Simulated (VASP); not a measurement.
Te2Mo: single point with PBE

The system is Te2Mo, a slab with vacuum.

```xyz
3
Lattice="3.5614 0.0000 0.0000 -1.7807 3.0842 0.0000 0.0000 0.0000 31.5342" Properties=species:S:1:pos:R:3 pbc="T T T"
Mo    0.0000    2.0562    9.0000
Te    1.7807    1.0281   10.7890
Te    1.7807    1.0281    7.2110
```

```json
{"Program": "VASP 6.6.1", "Task": "single point", "Functional": "PBE", "Potentials or basis": "VASP PAW PBE potentials, release 64 (Mo_sv, Te)", "Cutoff": "400 eV", "k mesh": "6 × 6 × 1, shifted", "Occupations": "gaussian, width 0.01 eV", "Spin": "no spin polarisation", "Dipole correction": "yes", "Further INCAR settings": "ALGO = Normal; EDIFF = 1e-06; NBANDS = 20; ISYM = 0; NELMDL = -8"}
```

The largest force is 0.238 eV/Å and the band gap on the k mesh is 1.35 eV.

Forces on the atoms (eV/Å):
```
Mo   0.000  0.000  0.000
Te   0.000  0.000  0.238
Te   0.000  0.000 -0.238
```

Levels at points of the mesh, in eV from the valence-band top:
| k point | band 10 | band 11 | band 12 | band 13 | band 14 | band 15 | band 16 | band 17 |
| --- | --- | --- | --- | --- | --- | --- | --- | --- |
| (0.08, 0.08, 0.50) | -1.36 | -1.22 | -0.52 | -0.32 | 2.37 | 2.38 | 2.88 | 3.41 |

Run time: 5.1 min on 1 thread of Intel Xeon 8481C (shared host), peak memory 0.48 GiB.

Caveat: spin-orbit coupling is left out, which moves the levels of the heavy elements.
